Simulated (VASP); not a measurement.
Set up this calculation in VASP 6.6.1, as the native input.

| Quantity | Value |
| --- | --- |
| Task | relaxation of cell and atoms |
| Functional | PBE |
| Potentials or basis | VASP PAW PBE potentials, release 64 (Sc_sv, Al, N) |
| Cutoff | 600 eV |
| k mesh | 4 × 4 × 4 |
| Occupations | gaussian, width 0.2 eV |
| Spin | no spin polarisation |
| Dipole correction | no |
| Further INCAR settings | ALGO = Normal; EDIFF = 1e-07; IBRION = 2; EDIFFG = -0.08; NSW = 36; ISIF = 3 |

The structure of Sc2AlN2 lies in POSCAR:

```
Sc2AlN2
1.0
    4.2468986900      0.0000000000      0.0000000000
   -2.1234493400      3.6779221500      0.0000000000
    0.0000000000      0.0000000000      4.8246585500
Sc Al N
2 1 2
Direct
    0.3333333300      0.6666666700      0.5000000000
    0.6666666700      0.3333333300      0.5000000000
    0.0000000000      0.0000000000      0.0000000000
    0.0000000000      0.0000000000      0.6455055100
    0.0000000000      0.0000000000      0.3544944900
```

The cell was generated, and may not be a known phase.

The input as run:

INCAR

```
ALGO     = Normal         # electronic algorithm
EDIFF    = 1E-7           # SCF threshold, eV
EDIFFG   = -0.08          # ionic threshold
ENCUT    = 600            # plane-wave cutoff, eV
GGA      = PE             # functional
GGA_COMPAT= False        
IBRION   = 2              # ionic algorithm
ISIF     = 3              # what is computed and relaxed
ISMEAR   = 0              # smearing method
LASPH    = True           # aspherical terms in the spheres
LCHARG   = False          # write CHGCAR
LREAL    = False          # projectors in reciprocal space
LWAVE    = False          # write WAVECAR
NELM     = 120            # most SCF steps
NELMIN   = 4            
NSW      = 36             # ionic steps
PREC     = Accurate       # precision mode
SIGMA    = 0.2            # smearing width, eV
```

KPOINTS

```
k-points
0
Gamma
  4 4 4
```

Potentials or basis: VASP PAW PBE potentials, release 64 (Sc_sv, Al, N).

Command:

```console
$ cat potpaw_PBE.64/Sc_sv/POTCAR potpaw_PBE.64/Al/POTCAR potpaw_PBE.64/N/POTCAR > POTCAR
$ mpirun -np 1 vasp_std > vasp.out
```

It gave:

```
Relaxed volume                        : 16.32 Å³/atom
Relaxed cell                          : a = 4.359 Å, b = 4.359 Å, c = 4.959 Å, α = 90.00°, β = 90.00°, γ = 120.00°
Space group after relaxing (to 0.1 Å) : P6/mmm (No. 191)
Energy gained by relaxing             : 59.1 meV/atom
Ionic steps                           : 9
Pressure after relaxing               : -0.1 GPa
Largest force after relaxing          : 0.034 eV/Å
Band gap on the k mesh                : zero (an odd number of electrons rules out a gap without spin polarisation)
```

Caveat: the k points lie up to 0.42 Å⁻¹ apart in the final cell, too coarse for converged energies and pressures of a metal; the relaxation stopped at a loose force limit of 0.08 eV/Å, so its end isn't a converged minimum.

It took 3.7 min on 1 thread of Intel(R) Xeon(R) Processor (Emerald Rapids), on a shared host, peak memory 0.24 GiB.
